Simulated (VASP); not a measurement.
# Hf3TlS4 (I-43m) in VASP: single point with PBE

Aim: the single point of Hf3TlS4 with PBE.

Program: VASP 6.6.1. These are calculated values, not measurements. Logs are shortened: lines on timing, memory, paths and dates and some standing lists are left out, and cuts for length are marked.

### 1 The cell of the first run

The typed cell holds 8 atoms: a = 5.694 Å, b = 5.694 Å, c = 5.694 Å, α = 109.47°, β = 109.47°, γ = 109.47°.

The cell was generated, and may not be a known phase.

### 2 Single point, PBE

Input file INCAR:

```
SYSTEM = Hf3TlS4
  PREC = Accurate
  ENCUT = 500
  EDIFF = 1E-6
  ISMEAR = 0
  SIGMA = 0.2
  LREAL = .FALSE.
  LASPH = .TRUE.
  NELM = 120
  ALGO = Normal
  ISIF = 2
  LWAVE = .FALSE.
  LCHARG = .TRUE.
  GGA = PE
  LELF = .TRUE.
  LVHAR = .TRUE.
  NBANDS = 44
  GGA_COMPAT = .FALSE.
```

Input file KPOINTS:

```
Automatic mesh
0
G
  3 3 3
  0 0 0
```

Input file POSCAR:

```
Hf3TlS4
1.0
   -3.2876229720      3.2876229720      3.2876229720
    3.2876229720     -3.2876229720      3.2876229720
    3.2876229720      3.2876229720     -3.2876229720
Hf Tl S
3 1 4
Direct
    0.0000000000      0.5000000000      0.5000000000
    0.5000000000      0.5000000000      0.0000000000
    0.5000000000      0.0000000000      0.5000000000
    0.0000000000      0.0000000000      0.0000000000
    0.4995085162      0.0000000000      0.0000000000
    0.5004914838      0.5004914838      0.5004914838
    0.0000000000      0.0000000000      0.4995085162
    0.0000000000      0.4995085162      0.0000000000
```

Potentials or basis: VASP PAW PBE potentials, release 64 (Hf_pv, Tl_d, S).

The run is started by

```console
$ cat potpaw_PBE.64/Hf_pv/POTCAR potpaw_PBE.64/Tl_d/POTCAR potpaw_PBE.64/S/POTCAR > POTCAR
$ mpirun -np 1 vasp_std > vasp.out
```

OUTCAR:

```text
SYSTEM = Hf3TlS4
   PREC = Accurate
   ENCUT = 500
   EDIFF = 1E-6
   ISMEAR = 0
   LREAL = .FALSE.
   LASPH = .TRUE.
   NELM = 120
   ISIF = 2
   GGA = PE

 ion  position               nearest neighbor table
   1  0.000  0.500  0.500-   5 2.85   6 2.85   8 2.85   7 2.85   8 2.85   6 2.85   7 2.85   5 2.85
                             3 3.29   4 3.29   4 3.29   2 3.29   3 3.29   2 3.29
   2  0.500  0.500  0.000-   6 2.85   7 2.85   5 2.85   8 2.85   8 2.85   6 2.85   5 2.85   7 2.85
                             3 3.29   3 3.29   4 3.29   1 3.29   4 3.29   1 3.29
   3  0.500  0.000  0.500-   6 2.85   8 2.85   5 2.85   7 2.85   5 2.85   6 2.85   7 2.85   8 2.85
                             2 3.29   2 3.29   4 3.29   4 3.29   1 3.29   1 3.29
   4  0.000  0.000  0.000-   5 2.84   6 2.84   7 2.84   8 2.84   6 2.85   7 2.85   8 2.85   5 2.85
                             2 3.29   3 3.29   1 3.29   1 3.29   3 3.29   2 3.29
   5  0.500  0.000  0.000-   4 2.84   3 2.85   2 2.85   1 2.85   2 2.85   1 2.85   3 2.85   4 2.85

   6  0.500  0.500  0.500-   4 2.84   2 2.85   3 2.85   1 2.85   2 2.85   3 2.85   1 2.85   4 2.85

   7  0.000  0.000  0.500-   4 2.84   3 2.85   1 2.85   2 2.85   2 2.85   3 2.85   1 2.85   4 2.85

   8  0.000  0.500  0.000-   4 2.84   2 2.85   1 2.85   3 2.85   2 2.85   3 2.85   1 2.85   4 2.85

  LATTYP: Found a body centered cubic cell.
 ALAT       =     6.5752459440

  Lattice vectors:

 A1 = (  -3.2876229720,   3.2876229720,   3.2876229720)
 A2 = (   3.2876229720,  -3.2876229720,   3.2876229720)
 A3 = (   3.2876229720,   3.2876229720,  -3.2876229720)

Analysis of symmetry for initial positions (statically):
=====================================================================
 Subroutine PRICEL returns:
 Original cell was already a primitive cell.

 Routine SETGRP: Setting up the symmetry group for a
 body centered cubic supercell.

 Subroutine GETGRP returns: Found 24 space group operations
 (whereof 24 operations were pure point group operations)
 out of a pool of 48 trial point group operations.

The static configuration has the point symmetry T_d .

Analysis of symmetry for dynamics (positions and initial velocities):
=====================================================================
 Subroutine PRICEL returns:
 Original cell was already a primitive cell.

 Routine SETGRP: Setting up the symmetry group for a
 body centered cubic supercell.

 Subroutine GETGRP returns: Found 24 space group operations
 (whereof 24 operations were pure point group operations)
 out of a pool of 48 trial point group operations.

The dynamic configuration has the point symmetry T_d .

 Subroutine INISYM returns: Found 24 space group operations
 (whereof 24 operations are pure point group operations),
 and found     1 'primitive' translations

----------------------------------------------------------------------------------------

                                     Primitive cell

  volume of cell :     142.1366

  direct lattice vectors                    reciprocal lattice vectors
    -3.287622972  3.287622972  3.287622972     0.000000000  0.152085566  0.152085566
     3.287622972 -3.287622972  3.287622972     0.152085566  0.000000000  0.152085566
     3.287622972  3.287622972 -3.287622972     0.152085566  0.152085566  0.000000000

  length of vectors
     5.694330024  5.694330024  5.694330024     0.215081470  0.215081470  0.215081470

  position of ions in fractional coordinates (direct lattice)
     0.000000000  0.500000000  0.500000000
     0.500000000  0.500000000  0.000000000
     0.500000000  0.000000000  0.500000000
     0.000000000  0.000000000  0.000000000
     0.499508516  0.000000000  0.000000000
     0.500491484  0.500491484  0.500491484
     0.000000000  0.000000000  0.499508516
     0.000000000  0.499508516  0.000000000

  ion indices of the primitive-cell ions
   primitive index   ion index
                 1           1
                 2           2
                 3           3
                 4           4
                 5           5
                 6           6
                 7           7
                 8           8

----------------------------------------------------------------------------------------

 KPOINTS: Automatic mesh

Automatic generation of k-mesh.
 Grid dimensions read from file:
 generate k-points for:    3    3    3

 Generating k-lattice:

  Cartesian coordinates                     Fractional coordinates (reciprocal lattice)
     0.000000000  0.050695189  0.050695189     0.333333333  0.000000000  0.000000000
     0.050695189  0.000000000  0.050695189     0.000000000  0.333333333  0.000000000
     0.050695189  0.050695189  0.000000000     0.000000000  0.000000000  0.333333333

  Length of vectors
     0.071693823  0.071693823  0.071693823

  Shift w.r.t. Gamma in fractional coordinates (k-lattice)
     0.000000000  0.000000000  0.000000000

 Subroutine IBZKPT returns following result:
 ===========================================

 Found      4 irreducible k-points:

 Following reciprocal coordinates:
            Coordinates               Weight
  0.000000  0.000000  0.000000      1.000000
  0.333333  0.000000  0.000000     12.000000
  0.333333  0.333333  0.000000      8.000000
 -0.333333  0.333333  0.333333      6.000000
   k-points           NKPTS =      4   k-points in BZ     NKDIM =      4   number of bands    NBANDS=     44
   number of dos      NEDOS =    301   number of ions     NIONS =      8
   total plane-waves  NPLWV =  74088
   dimension x,y,z NGX =    42 NGY =   42 NGZ =   42
   dimension x,y,z NGXF=    84 NGYF=   84 NGZF=   84
   ions per type =               3   1   4
   NGX,Y,Z   is equivalent  to a cutoff of  12.26, 12.26, 12.26 a.u.
   NGXF,Y,Z  is equivalent  to a cutoff of  24.52, 24.52, 24.52 a.u.
 SYSTEM =  Hf3TlS4
   PREC   = accura    normal or accurate (medium, high low for compatibility)
   ISTART =      0    job   : 0-new  1-cont  2-samecut
   ICHARG =      2    charge: 1-file 2-atom 10-const
   ISPIN  =      1    spin polarized calculation?
   LNONCOLLINEAR =      F non collinear calculations
   LSORBIT =      F    spin-orbit coupling
   LASPH  =      T    aspherical Exc in radial PAW
   ENCUT  =  500.0 eV  36.75 Ry    6.06 a.u.  10.38 10.38 10.38*2*pi/ulx,y,z
   NELM   =    120;   NELMIN=  2; NELMDL= -5     # of ELM steps
   EDIFF  = 0.1E-05   stopping-criterion for ELM
   LREAL  =      F    real-space projection
   EDIFFG = 0.1E-04   stopping-criterion for IOM
   NSW    =      0    number of steps for IOM
   IBRION =     -1    ionic relax: 0-MD 1-quasi-New 2-CG
   NFREE  =      0    steps in history (QN), initial steepest desc. (CG)
   ISIF   =      2    stress and relaxation
   ISYM   =      2    0-nonsym 1-usesym 2-fastsym
   POTIM  = 0.5000    time-step for ionic-motion
   TEBEG  =    0.0;   TEEND  =   0.0 temperature during run
   PSTRESS=    0.0 pullay stress
   NELECT =      67.0000    total number of electrons
   NUPDOWN=      -1.0000    fix difference up-down
   EMIN   =  10.00;   EMAX   =-10.00  energy-range for DOS
   EFERMI =   0.00;   METHOD = LEGACY
   ISMEAR =     0;   SIGMA  =   0.20  broadening in eV -4-tet -1-fermi 0-gaus
   EFERMI_NEDOS =   21; number of points for ismear=-14 and -15
   IALGO  =     38    algorithm
   IMIX   =      4    mixing-type and parameters
     AMIX     =   0.40;   BMIX     =  1.00
     AMIX_MAG =   1.60;   BMIX_MAG =  1.00
  volume/ion in A,a.u.               =      17.77       119.90
  Fermi-wavevector in a.u.,A,eV,Ry     =   1.274083  2.407668 22.086171  1.623288
  Thomas-Fermi vector in A             =   2.406871
   LORBIT       =      0    0 simple, 1 ext, 2 COOP (PROOUT), +10 PAW based schemes
   GGA     = PE    functional components
   LHFCALC =     F    Hartree Fock is set to
   AEXX    =    0.0000 exact exchange contribution
   IVDW    =     0    specifies the selected vdW correction
   LEPSILON=     F    determine dielectric tensor
   LRPA    =     F    only Hartree local field effects (RPA)
 non-spin polarized calculation
 Gauss-broadening in eV      SIGMA  =   0.20
  energy-cutoff  :      500.00
  volume of cell :      142.14
 maximum number of plane-waves:      3619
 NGX is ok and might be reduce to    42

 number of electron      67.0000001 magnetization

 Free energy of the ion-electron system (eV)
  ---------------------------------------------------
  ext. energy  EPLUGINS =         0.00000000
  ---------------------------------------------------
  free energy    TOTEN  =       -53.18373812 eV

  energy without entropy =      -53.05795309  energy(sigma->0) =      -53.12084560

 E-fermi :   8.6486     XC(G=0): -11.5484

 val. band max:        8.2857993922   @ k =   0.3333   0.3333   0.0000
 cond. band min:       8.7165066079   @ k =   0.3333   0.0000   0.0000
 fundamental gap:      0.4307072157
 Fermi energy:         8.6485526608

 k-point     1 :       0.0000    0.0000    0.0000
  band No.  band energies     occupation
      1     -23.5893      2.00000
      2     -23.5893      2.00000
      3     -23.5893      2.00000
      4     -23.5620      2.00000
      5     -23.5620      2.00000
      6     -23.5620      2.00000
[... 36 lines left out ...]
     43      10.4380      0.00000
     44      10.4380      0.00000

 k-point     2 :       0.3333    0.0000    0.0000
  band No.  band energies     occupation
      1     -23.5914      2.00000
      2     -23.5693      2.00000
      3     -23.5618      2.00000
      4     -23.5601      2.00000
      5     -23.5185      2.00000
      6     -23.5139      2.00000
[... 36 lines left out ...]
     43      11.3696      0.00000
     44      12.0378      0.00000

 k-point     3 :       0.3333    0.3333    0.0000
  band No.  band energies     occupation
      1     -23.5756      2.00000
      2     -23.5629      2.00000
      3     -23.5629      2.00000
      4     -23.5180      2.00000
      5     -23.5126      2.00000
      6     -23.5126      2.00000
[... 36 lines left out ...]
     43      11.4937      0.00000
     44      12.2392      0.00000

 k-point     4 :      -0.3333    0.3333    0.3333
  band No.  band energies     occupation
      1     -23.6073      2.00000
      2     -23.6073      2.00000
      3     -23.5784      2.00000
      4     -23.5484      2.00000
      5     -23.5484      2.00000
      6     -23.5050      2.00000
[... 36 lines left out ...]
     43      11.7363      0.00000
     44      11.9142      0.00000

------------------------ aborting loop because EDIFF is reached ----------------------------------------

  FORCE on cell =-STRESS in cart. coord.  units (eV):
  Direction    XX          YY          ZZ          XY          YZ          ZX
  --------------------------------------------------------------------------------------
  -------------------------------------------------------------------------------------
  Total       -0.3165570     -0.3165570     -0.3165570     -0.0000000     -0.0000000     -0.0000000
  in kB       -3.5682596     -3.5682596     -3.5682596     -0.0000000     -0.0000000     -0.0000000
  external PRESSURE =      -3.5682596 kB  Pullay stress =       0.0000000 kB

 VOLUME and BASIS-vectors are now :
 -----------------------------------------------------------------------------
  energy-cutoff  :      500.00
  volume of cell :      142.14
      direct lattice vectors                 reciprocal lattice vectors
    -3.287622972  3.287622972  3.287622972     0.000000000  0.152085566  0.152085566
     3.287622972 -3.287622972  3.287622972     0.152085566  0.000000000  0.152085566
     3.287622972  3.287622972 -3.287622972     0.152085566  0.152085566  0.000000000

 POSITION                                       TOTAL-FORCE (eV/Angst)
 -----------------------------------------------------------------------------------
      3.28762      0.00000      0.00000        -0.000000     -0.000000     -0.000000
      0.00000      0.00000      3.28762         0.000000      0.000000     -0.000000
      0.00000      3.28762      0.00000         0.000000      0.000000     -0.000000
      0.00000      0.00000      0.00000         0.000000      0.000000     -0.000000
     -1.64220      1.64220      1.64220        -0.012025      0.012025      0.012025
      1.64543      1.64543      1.64543        -0.012025     -0.012025     -0.012025
      1.64220      1.64220     -1.64220         0.012025      0.012025     -0.012025
      1.64220     -1.64220      1.64220         0.012025     -0.012025      0.012025
 -----------------------------------------------------------------------------------
    total drift:                               -0.000001     -0.000001     -0.000001

  FREE ENERGIE OF THE ION-ELECTRON SYSTEM (eV)
  ---------------------------------------------------
  free  energy   TOTEN  =       -53.1837381160 eV

  energy  without entropy=      -53.0579530897  energy(sigma->0) =      -53.12084560
```

Wall time 40 s (1 thread of Intel Xeon 8481C, shared host); peak memory 0.26 GiB.

Results:

```
Free energy            : -53.1837 eV
Pressure               : -0.4 GPa
Largest force          : 0.021 eV/Å
Band gap on the k mesh : zero (an odd number of electrons rules out a gap without spin polarisation)
```

Forces in eV/Å, atoms in the order of the input:
```
Hf   0.000  0.000  0.000
Hf   0.000  0.000  0.000
Hf   0.000  0.000  0.000
Tl   0.000  0.000  0.000
S   -0.012  0.012  0.012
S   -0.012 -0.012 -0.012
S    0.012  0.012 -0.012
S    0.012 -0.012  0.012
```

Levels at points of the mesh, in eV from the Fermi level:
| k point | band 31 | band 32 | band 33 | band 34 | band 35 | band 36 |
| --- | --- | --- | --- | --- | --- | --- |
| (0.00, 0.00, 0.00) | -2.11 | -2.11 | -1.95 | -0.88 | -0.61 | -0.61 |

Caveat: the k points lie up to 0.45 Å⁻¹ apart, too coarse for converged energies and pressures of a metal; spin-orbit coupling is left out, which moves the levels of the heavy elements; an odd number of electrons without spin polarisation forces a metal; a magnetic or distorted state may lie lower.

The gap in the log of VASP goes by the Fermi energy; the results here count the filled bands.